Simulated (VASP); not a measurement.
Input of a VASP 6.6.1 run:

Contents of INCAR:

```
SYSTEM = C
ALGO = Normal ; EDIFF = 1E-7
ENCUT = 520 ; GGA = PE
ISIF = 2 ; ISMEAR = 0
LASPH = .True. ; LCHARG = .False.
LREAL = .False. ; LWAVE = .False.
NBANDS = 16 ; NELM = 60
PREC = Accurate ; SIGMA = 0.1
```

The input KPOINTS:

```
k-points
0
Gamma
  12 12 2
  0 0 0
```

The input POSCAR:

```
C
1.0
    2.4669762428      0.0000000000      0.0000000000
   -1.2334881214      2.1364640968      0.0000000000
    0.0000000000      0.0000000000     12.0778543202
C
4
Direct
    0.0000000000      0.0000000000      0.2500000000
    0.0000000000      0.0000000000      0.7500000000
    0.3333333333      0.6666666667      0.2500000000
    0.6666666667      0.3333333333      0.7500000000
```

Potentials or basis: VASP PAW PBE potentials, release 64 (C).

Command:

```bash
$ cat potpaw_PBE.64/C/POTCAR > POTCAR
$ mpirun -np 1 vasp_std > vasp.out
```

Q: Predict the band gap on the k mesh.

A: Zero (filled and empty bands touch).

Q: What does it give for the pressure?

A: 0.2 GPa.

Stress tensor (GPa, compression positive):
```
 0.30  0.00  0.00
 0.00  0.30  0.00
 0.00  0.00 -0.07
```

Caveat: this functional lacks dispersion, which binds layers or chains, so the pressure and a relaxed spacing across them are unreliable.

Cost: the PBE single point behind this (4 atoms in its input) needed 59 s (wall time) on one MPI rank of AMD EPYC 7R13. The host was shared with other jobs.
